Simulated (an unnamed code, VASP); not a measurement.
B2AsN in VASP and in the unnamed code

```
CELL_PARAMETERS angstrom
3.04727 0.00000 0.00000
0.00000 3.04727 0.00000
0.00000 0.00000 4.35831
ATOMIC_POSITIONS crystal
N 0.00000 0.00000 0.00000
B 0.00000 0.50000 0.80135
B 0.50000 0.00000 0.19865
As 0.50000 0.50000 0.50000
```

Alike in both runs: task single point; functional r2SCAN; k mesh 8 × 8 × 6; occupations fermi-dirac, width 0.02 eV; no spin polarisation.

|  | VASP | unnamed code |
| --- | --- | --- |
| version | VASP 6.6.1 | unnamed code |
| potentials or method | VASP PAW PBE potentials, release 64 (N, B, As_d) | plane waves, PAW |
| plane-wave cutoff (eV) | 770 | 500 |
| valence electrons in the cell | 26 | 26 |

```tsv
	VASP	unnamed code	unnamed code less VASP
pressure (GPa)	-10.9	-11.1	-0.19
rms of the force components (eV/Å)	0.114	0.124	+0.0096
```

VASP's potentials were made for PBE, not for r2SCAN. The functional is the same, so the differences come from potentials, cutoffs and numerics.

Run times:

|  | VASP | unnamed code |
| --- | --- | --- |
| wall time | not given | 4.6 s |
| run on | 1 core | 2 threads |
| processor | Intel Xeon 6975P-C (Granite Rapids) | Arm Neoverse V2 |
| launch command | `mpirun -np 1 vasp_std > vasp.out` | `dft run input.yaml --threads 2 --pin off --max-ram 2764MiB --backend cpu --events-out ev --progress --plain --runs-dir out` |

Each run was timed once on a host shared with other jobs, which can slow it. A run may also have computed things that aren't shown. The unnamed code was a development build.
